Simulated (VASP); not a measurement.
Write the native input for VASP 6.6.1 that does the following.

```
Task                   : single point
Functional             : PBEsol
Potentials or basis    : VASP PAW PBE potentials, release 64 (Sc_sv)
Cutoff                 : 520 eV
k mesh                 : 18 × 18 × 18
Occupations            : gaussian, width 0.15 eV
Spin                   : no spin polarisation
Dipole correction      : no
Further INCAR settings : ALGO = Fast; EDIFF = 1e-07; NBANDS = 12
```

The structure of Sc lies in POSCAR:

```
Sc
1.0
    0.0000000000      2.6110750000      2.2705000000
    2.6110750000      0.0000000000      2.2705000000
    2.6110750000      2.6110750000      0.0000000000
Sc
1
Direct
    0.0000000000      0.0000000000      0.0000000000
```

This cell differs from its parent crystal: strain +0.1500 x Voigt [1, 1, 0, 0, 0, 0].

These files were run (other wordings do the same):

INCAR

```
SYSTEM = Sc
PREC     = Accurate       ! precision mode
ENCUT    = 520            ! plane-wave cutoff, eV
EDIFF    = 1E-7           ! SCF threshold, eV
ISMEAR   = 0              ! smearing method
SIGMA    = 0.15           ! smearing width, eV
LREAL    = .FALSE.        ! projectors in reciprocal space
LASPH    = .TRUE.         ! aspherical terms in the spheres
NELM     = 100            ! most SCF steps
ALGO     = Fast           ! electronic algorithm
ISIF     = 2              ! what is computed and relaxed
LWAVE    = .FALSE.        ! write WAVECAR
LCHARG   = .FALSE.        ! write CHGCAR
GGA      = PS             ! functional
NBANDS   = 12             ! bands
```

KPOINTS

```
Automatic mesh
0
G
  18 18 18
  0 0 0
```

Potentials or basis: VASP PAW PBE potentials, release 64 (Sc_sv).

Launch:

```bash
$ cat potpaw_PBE.64/Sc_sv/POTCAR > POTCAR
$ mpirun -np 1 vasp_std > vasp.out
```

It gave:

```
Pressure               : -9.4 GPa
Band gap on the k mesh : zero (an odd number of electrons rules out a gap without spin polarisation)
```

Caveat: the cell differs from its parent crystal (strain +0.1500 x Voigt [1, 1, 0, 0, 0, 0]); the cell stands under tension; the PAW data sets were made with another functional, which shifts forces and pressure a little.

Wall time 100 s on 1 thread of Intel(R) Xeon(R) 6975P-C (Granite Rapids), with other jobs on the host, peak memory 0.29 GiB.
